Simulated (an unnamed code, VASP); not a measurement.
One calculation of In3Se, two programs

INCAR

```
SYSTEM = In3Se
ALGO = Normal
EDIFF = 1E-6
ENCUT = 520
GGA = PS
ISIF = 2
ISMEAR = 0
IVDW = 12
LASPH = .True.
LCHARG = .False.
LREAL = .False.
LWAVE = .False.
NBANDS = 30
NELM = 80
PREC = Accurate
SIGMA = 0.15
```

KPOINTS

```
k-points
0
Gamma
  10 10 10
  0 0 0
```

The input POSCAR:

```
In3Se
1.0
    4.5850352524      0.0000000000      0.0000000000
    0.0000000000      4.5850352524      0.0000000000
    0.0000000000      0.0000000000      4.3172691937
In Se
3 1
Direct
    0.0000000000      0.5000000000      0.5000000000
    0.5000000000      0.0000000000      0.5000000000
    0.5000000000      0.5000000000      0.0000000000
    0.0000000000      0.0000000000      0.0000000000
```

Input for the unnamed code:

```yaml
crystal:
  lattice:
    - [4.5850352524, 0.0, 0.0]
    - [0.0, 4.5850352524, 0.0]
    - [0.0, 0.0, 4.3172691937]
  atoms:
    - { symbol: In, position: [0.0, 0.5, 0.5] }
    - { symbol: In, position: [0.5, 0.0, 0.5] }
    - { symbol: In, position: [0.5, 0.5, 0.0] }
    - { symbol: Se, position: [0.0, 0.0, 0.0] }
basis:
  ecutwfc: 420
kpoints:
  mp_grid: { grid: [10, 10, 10] }
hamiltonian:
  xc: pbesol
  pseudopotentials: { kind: paw, paw: { folder: soft_1 } }
  dispersion: d3bj
scf:
  occupations: { method: gaussian, width: 0.15 }
output:
  forces: true
  stress: true
  eigenvalues: true
  write_density: true
  write_potential: true
  elf: true
  volumetric_format: npy
```

Alike in both runs: task single point; functional PBEsol; dispersion D3(BJ); k mesh 10 × 10 × 10; occupations gaussian, width 0.15 eV; no spin polarisation.

|  | VASP | unnamed code |
| --- | --- | --- |
| version | VASP 6.6.1 | unnamed code |
| potentials or method | VASP PAW PBE potentials, release 64 (In_d, Se) | scalar-relativistic, plane waves, PAW |
| plane-wave cutoff (eV) | 520 | 420 |
| valence electrons in the cell | 45 | 55 |

|  | VASP | unnamed code | unnamed code less VASP |
| --- | --- | --- | --- |
| gap on the k mesh at the Fermi level (eV) | none | none | - |
| pressure (GPa) | 3.6 | 3.6 | -0.01 |

VASP's potentials were made for PBE, not for PBEsol, and the unnamed code warns of the same on its side. A gap of «none» marks a metal or a gap that the smearing closes. VASP's potentials hold 45 valence electrons a cell and the unnamed code's 55, so a difference there can come from the potentials and not from the codes.

How long it took:

|  | unnamed code | VASP |
| --- | --- | --- |
| wall time | 6.7 s | not given |
| run on | 2 threads | 1 core |
| processor | Intel Xeon 6975P-C (Granite Rapids) | Intel Xeon 6975P-C (Granite Rapids) |
| launch command | `dft run input.yaml --threads 2 --pin off --max-ram 4096MiB --backend cpu --events-out ev --progress --plain --runs-dir out` | `mpirun -np 1 vasp_std > vasp.out` |

Each run was timed once on a host shared with other jobs, which can slow it. A run may also have computed things that aren't shown. The unnamed code was a development build. These times show the scale of the cost.
